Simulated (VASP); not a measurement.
# AlH5 (P-1) in VASP: single point with PBE

Aim: the single point of AlH5 with PBE.

Everything below comes from runs of VASP 6.6.1. Logs are shortened: lines on timing, memory, paths and dates and some standing lists are left out, and cuts for length are marked.

## Step 1: The cell of the first run

The typed cell holds 12 atoms: a = 3.513 Å, b = 3.524 Å, c = 7.017 Å, α = 89.96°, β = 90.00°, γ = 89.79°.

## Step 2: Single point, PBE

Contents of INCAR:

```
SYSTEM = AlH5
ALGO = Normal ; EDIFF = 1E-6
ENCUT = 520 ; GGA = PE
ISIF = 2 ; ISMEAR = 0
LASPH = .True. ; LCHARG = .False.
LREAL = .False. ; LWAVE = .False.
NBANDS = 20 ; NELM = 60
PREC = Accurate ; SIGMA = 0.01
```

Contents of KPOINTS:

```
k-points
0
Gamma
  10 10 6
  0 0 0
```

Contents of POSCAR:

```
AlH5
1.0
    3.5127031658      0.0010626629     -0.0003254087
    0.0117230566      3.5238220893     -0.0020412662
    0.0001698546      0.0091228058      7.0166037547
Al H
2 10
Direct
    0.5091333337      0.5054953157      0.7499971376
    0.4908666663      0.4945046843      0.2500028624
    0.0053712606      0.4991625237      0.7498616172
    0.9946287394      0.5008374763      0.2501383828
    0.4974107590      0.0033469115      0.7501724139
    0.5025892410      0.9966530885      0.2498275861
    0.0714440804      0.0315722668      0.9637946480
    0.0636899225      0.0440023613      0.5365446101
    0.5000000000      0.5000000000      0.0000000000
    0.5000000000      0.5000000000      0.5000000000
    0.9285559196      0.9684277332      0.0362053520
    0.9363100775      0.9559976387      0.4634553899
```

Potentials or basis: VASP PAW PBE potentials, release 64 (Al, H).

On the command line:

```
> cat potpaw_PBE.64/Al/POTCAR potpaw_PBE.64/H/POTCAR > POTCAR
> mpirun -np 1 vasp_std > vasp.out
```

OUTCAR:

```text
SYSTEM = AlH5
   EDIFF = 1E-6
   ENCUT = 520
   GGA = PE
   ISIF = 2
   ISMEAR = 0
   LASPH = .True.
   LREAL = .False.
   NELM = 60
   PREC = Accurate

 ion  position               nearest neighbor table
   1  0.509  0.505  0.750-   3 1.74  10 1.75   9 1.75   5 1.75   3 1.77   5 1.77
   2  0.491  0.495  0.250-   4 1.74  10 1.75   9 1.75   6 1.75   4 1.77   6 1.77
   3  0.005  0.499  0.750-   1 1.74   1 1.77
   4  0.995  0.501  0.250-   2 1.74   2 1.77
   5  0.497  0.003  0.750-   1 1.75   1 1.77
   6  0.503  0.997  0.250-   2 1.75   2 1.77
   7  0.071  0.032  0.964-  11 0.75
   8  0.064  0.044  0.537-  12 0.75
   9  0.500  0.500  0.000-   1 1.75   2 1.75
  10  0.500  0.500  0.500-   1 1.75   2 1.75
  11  0.929  0.968  0.036-   7 0.75
  12  0.936  0.956  0.463-   8 0.75

  LATTYP: Found a triclinic cell.
 ALAT       =     4.9665580280
 B/A-ratio  =     0.7072711769
 C/A-ratio  =     1.4127711078
 COS(alpha) =     0.0000680368
 COS(beta)  =     0.0005596613
 COS(gamma) =     0.7046960994

  Lattice vectors:

 A1 = (  -3.5009801092,   3.5227594264,  -0.0017158575)
 A2 = (  -3.5127031658,  -0.0010626629,   0.0003254087)
 A3 = (   0.0001698546,   0.0091228058,   7.0166037547)

Analysis of symmetry for initial positions (statically):
=====================================================================
 Subroutine PRICEL returns:
 Original cell was already a primitive cell.

 Routine SETGRP: Setting up the symmetry group for a
 triclinic supercell.

 Subroutine GETGRP returns: Found  2 space group operations
 (whereof  2 operations were pure point group operations)
 out of a pool of  2 trial point group operations.

The static configuration has the point symmetry S_2 .

Analysis of symmetry for dynamics (positions and initial velocities):
=====================================================================
 Subroutine PRICEL returns:
 Original cell was already a primitive cell.

 Routine SETGRP: Setting up the symmetry group for a
 triclinic supercell.

 Subroutine GETGRP returns: Found  2 space group operations
 (whereof  2 operations were pure point group operations)
 out of a pool of  2 trial point group operations.

The dynamic configuration has the point symmetry S_2 .

 Subroutine INISYM returns: Found  2 space group operations
 (whereof  2 operations are pure point group operations),
 and found     1 'primitive' translations

----------------------------------------------------------------------------------------

                                     Primitive cell

  volume of cell :      86.8525

  direct lattice vectors                    reciprocal lattice vectors
     3.512703166  0.001062663 -0.000325409     0.284681329 -0.000947082 -0.000005660
     0.011723057  3.523822089 -0.002041266    -0.000085884  0.283782844 -0.000368965
     0.000169855  0.009122806  7.016603755     0.000013178  0.000082514  0.142518985

  length of vectors
     3.512703342  3.523842181  7.016609687     0.284682904  0.283783097  0.142519009

  position of ions in fractional coordinates (direct lattice)
     0.509133334  0.505495316  0.749997138
     0.490866666  0.494504684  0.250002862
     0.005371261  0.499162524  0.749861617
     0.994628739  0.500837476  0.250138383
     0.497410759  0.003346912  0.750172414
     0.502589241  0.996653088  0.249827586
     0.071444080  0.031572267  0.963794648
     0.063689922  0.044002361  0.536544610
     0.500000000  0.500000000  1.000000000
     0.500000000  0.500000000  0.500000000
     0.928555920  0.968427733  0.036205352
     0.936310077  0.955997639  0.463455390

  ion indices of the primitive-cell ions
   primitive index   ion index
                 1           1
                 2           2
                 3           3
                 4           4
                 5           5
                 6           6
                 7           7
                 8           8
                 9           9
                10          10
                11          11
                12          12

----------------------------------------------------------------------------------------

 KPOINTS: k-points

Automatic generation of k-mesh.
 Grid dimensions read from file:
 generate k-points for:   10   10    6

 Generating k-lattice:

  Cartesian coordinates                     Fractional coordinates (reciprocal lattice)
     0.028468133 -0.000094708 -0.000000566     0.100000000 -0.000000000  0.000000000
    -0.000008588  0.028378284 -0.000036896    -0.000000000  0.100000000  0.000000000
     0.000002196  0.000013752  0.023753164    -0.000000000  0.000000000  0.166666667

  Length of vectors
     0.028468290  0.028378310  0.023753168

  Shift w.r.t. Gamma in fractional coordinates (k-lattice)
     0.000000000  0.000000000  0.000000000

 Subroutine IBZKPT returns following result:
 ===========================================

 Found    304 irreducible k-points:

 Following reciprocal coordinates:
            Coordinates               Weight
  0.000000  0.000000  0.000000      1.000000
  0.100000  0.000000 -0.000000      2.000000
  0.200000  0.000000 -0.000000      2.000000
  0.300000  0.000000 -0.000000      2.000000
  0.400000  0.000000 -0.000000      2.000000
  0.500000  0.000000 -0.000000      1.000000
[... 16 lines left out ...]
 -0.400000  0.200000 -0.000000      2.000000
 -0.300000  0.200000 -0.000000      2.000000
 [... further k-points ...]
   k-points           NKPTS =    304   k-points in BZ     NKDIM =    304   number of bands    NBANDS=     20
   number of dos      NEDOS =    301   number of ions     NIONS =     12
   total plane-waves  NPLWV =  42336
   dimension x,y,z NGX =    28 NGY =   28 NGZ =   54
   dimension x,y,z NGXF=    56 NGYF=   56 NGZF=  108
   ions per type =               2  10
   NGX,Y,Z   is equivalent  to a cutoff of  13.25, 13.21, 12.79 a.u.
   NGXF,Y,Z  is equivalent  to a cutoff of  26.50, 26.42, 25.59 a.u.
 SYSTEM =  AlH5
   PREC   = accura    normal or accurate (medium, high low for compatibility)
   ISTART =      0    job   : 0-new  1-cont  2-samecut
   ICHARG =      2    charge: 1-file 2-atom 10-const
   ISPIN  =      1    spin polarized calculation?
   LNONCOLLINEAR =      F non collinear calculations
   LSORBIT =      F    spin-orbit coupling
   LASPH  =      T    aspherical Exc in radial PAW
   ENCUT  =  520.0 eV  38.22 Ry    6.18 a.u.   6.53  6.55 13.05*2*pi/ulx,y,z
   NELM   =     60;   NELMIN=  2; NELMDL= -5     # of ELM steps
   EDIFF  = 0.1E-05   stopping-criterion for ELM
   LREAL  =      F    real-space projection
   EDIFFG = 0.1E-04   stopping-criterion for IOM
   NSW    =      0    number of steps for IOM
   IBRION =     -1    ionic relax: 0-MD 1-quasi-New 2-CG
   NFREE  =      0    steps in history (QN), initial steepest desc. (CG)
   ISIF   =      2    stress and relaxation
   ISYM   =      2    0-nonsym 1-usesym 2-fastsym
   POTIM  = 0.5000    time-step for ionic-motion
   TEBEG  =    0.0;   TEEND  =   0.0 temperature during run
   PSTRESS=    0.0 pullay stress
   NELECT =      16.0000    total number of electrons
   NUPDOWN=      -1.0000    fix difference up-down
   EMIN   =  10.00;   EMAX   =-10.00  energy-range for DOS
   EFERMI =   0.00;   METHOD = LEGACY
   ISMEAR =     0;   SIGMA  =   0.01  broadening in eV -4-tet -1-fermi 0-gaus
   EFERMI_NEDOS =   21; number of points for ismear=-14 and -15
   IALGO  =     38    algorithm
   IMIX   =      4    mixing-type and parameters
     AMIX     =   0.40;   BMIX     =  1.00
     AMIX_MAG =   1.60;   BMIX_MAG =  1.00
  volume/ion in A,a.u.               =       7.24        48.84
  Fermi-wavevector in a.u.,A,eV,Ry     =   0.931510  1.760298 11.805917  0.867710
  Thomas-Fermi vector in A             =   2.058011
   LORBIT       =      0    0 simple, 1 ext, 2 COOP (PROOUT), +10 PAW based schemes
   GGA     = PE    functional components
   LHFCALC =     F    Hartree Fock is set to
   AEXX    =    0.0000 exact exchange contribution
   IVDW    =     0    specifies the selected vdW correction
   LEPSILON=     F    determine dielectric tensor
   LRPA    =     F    only Hartree local field effects (RPA)
 non-spin polarized calculation
 Gauss-broadening in eV      SIGMA  =   0.01
  energy-cutoff  :      520.00
  volume of cell :       86.85
 maximum number of plane-waves:      2367
 NGX is ok and might be reduce to    28

 number of electron      16.0000002 magnetization

 Free energy of the ion-electron system (eV)
  ---------------------------------------------------
  ext. energy  EPLUGINS =         0.00000000
  ---------------------------------------------------
  free energy    TOTEN  =       -40.41739727 eV

  energy without entropy =      -40.41739727  energy(sigma->0) =      -40.41739727

 E-fermi :   0.7325     XC(G=0):  -8.7619

 val. band max:        0.6622829005   @ k =   0.0000   0.5000  -0.0000
 cond. band min:       0.8993114256   @ k =   0.5000   0.5000  -0.0000
 fundamental gap:      0.2370285251
 Fermi energy:         0.7324951621

 k-point     1 :       0.0000    0.0000    0.0000
  band No.  band energies     occupation
      1      -8.5984      2.00000
      2      -6.0988      2.00000
      3      -5.8656      2.00000
      4      -2.2826      2.00000
      5      -0.9786      2.00000
      6       0.2976      2.00000
[... 12 lines left out ...]
     19      13.8045      0.00000
     20      14.8696      0.00000

 k-point     2 :       0.1000    0.0000   -0.0000
  band No.  band energies     occupation
      1      -8.4905      2.00000
      2      -5.9928      2.00000
      3      -5.7798      2.00000
      4      -2.3907      2.00000
      5      -1.1120      2.00000
      6      -0.1001      2.00000
[... 498 lines left out ...]
 k-point    24 :      -0.3000    0.2000   -0.0000
  band No.  band energies     occupation
      1      -7.2288      2.00000
      2      -4.8820      2.00000
      3      -4.7570      2.00000
      4      -3.5762      2.00000
      5      -2.0844      2.00000
      6      -1.6986      2.00000
[... 12 lines left out ...]
     19      12.8967      0.00000
     20      14.0552      0.00000

 [... further k-points ...]

------------------------ aborting loop because EDIFF is reached ----------------------------------------

  FORCE on cell =-STRESS in cart. coord.  units (eV):
  Direction    XX          YY          ZZ          XY          YZ          ZX
  --------------------------------------------------------------------------------------
  -------------------------------------------------------------------------------------
  Total       -0.1510421     -0.1404808     -0.1469132     -0.0034251     -0.0051131     -0.0028725
  in kB       -2.7862907     -2.5914643     -2.7101237     -0.0631824     -0.0943221     -0.0529892
  external PRESSURE =      -2.6959596 kB  Pullay stress =       0.0000000 kB

 VOLUME and BASIS-vectors are now :
 -----------------------------------------------------------------------------
  energy-cutoff  :      520.00
  volume of cell :       86.85
      direct lattice vectors                 reciprocal lattice vectors
     3.512703166  0.001062663 -0.000325409     0.284681329 -0.000947082 -0.000005660
     0.011723057  3.523822089 -0.002041266    -0.000085884  0.283782844 -0.000368965
     0.000169855  0.009122806  7.016603755     0.000013178  0.000082514  0.142518985

 POSITION                                       TOTAL-FORCE (eV/Angst)
 -----------------------------------------------------------------------------------
      1.79449      1.78866      5.26124         0.001209      0.001691      0.000685
      1.73011      1.74535      1.75300        -0.001209     -0.001691     -0.000685
      0.02485      1.76581      5.26046        -0.000763     -0.001056      0.000108
      3.49975      1.76820      1.75378         0.000763      0.001056     -0.000108
      1.74742      0.01917      5.26349        -0.000784     -0.000833     -0.000137
      1.77717      3.51484      1.75074         0.000784      0.000833      0.000137
      0.25150      0.12012      6.76248        -0.001860      0.000216      0.001239
      0.22433      0.16002      3.76461        -0.005504     -0.003844     -0.007182
      1.76221      1.76244     -0.00118        -0.000000      0.000000     -0.000000
      1.76230      1.76700      3.50712        -0.000000     -0.000000      0.000000
      3.27310      3.41388      0.25176         0.001860     -0.000216     -0.001239
      3.30027      3.37399      3.24963         0.005504      0.003844      0.007182
 -----------------------------------------------------------------------------------
    total drift:                                0.000000     -0.000000     -0.000000

  FREE ENERGIE OF THE ION-ELECTRON SYSTEM (eV)
  ---------------------------------------------------
  free  energy   TOTEN  =       -40.4173972722 eV

  energy  without entropy=      -40.4173972722  energy(sigma->0) =      -40.41739727
```

Wall time 6.8 min (1 thread of Intel Xeon (Emerald Rapids), shared host); peak memory 0.49 GiB.

Results:

```
Free energy            : -40.4174 eV
Pressure               : -0.3 GPa
Largest force          : 0.010 eV/Å
Band gap on the k mesh : 0.24 eV (least direct gap 3.19 eV)
```

Forces in eV/Å, atoms in the order of the input:
```
Al   0.001  0.002  0.001
Al  -0.001 -0.002 -0.001
H   -0.001 -0.001  0.000
H    0.001  0.001  0.000
H   -0.001 -0.001  0.000
H    0.001  0.001  0.000
H   -0.002  0.000  0.001
H   -0.006 -0.004 -0.007
H    0.000  0.000  0.000
H    0.000  0.000  0.000
H    0.002  0.000 -0.001
H    0.006  0.004  0.007
```

A k mesh can miss the band edges.
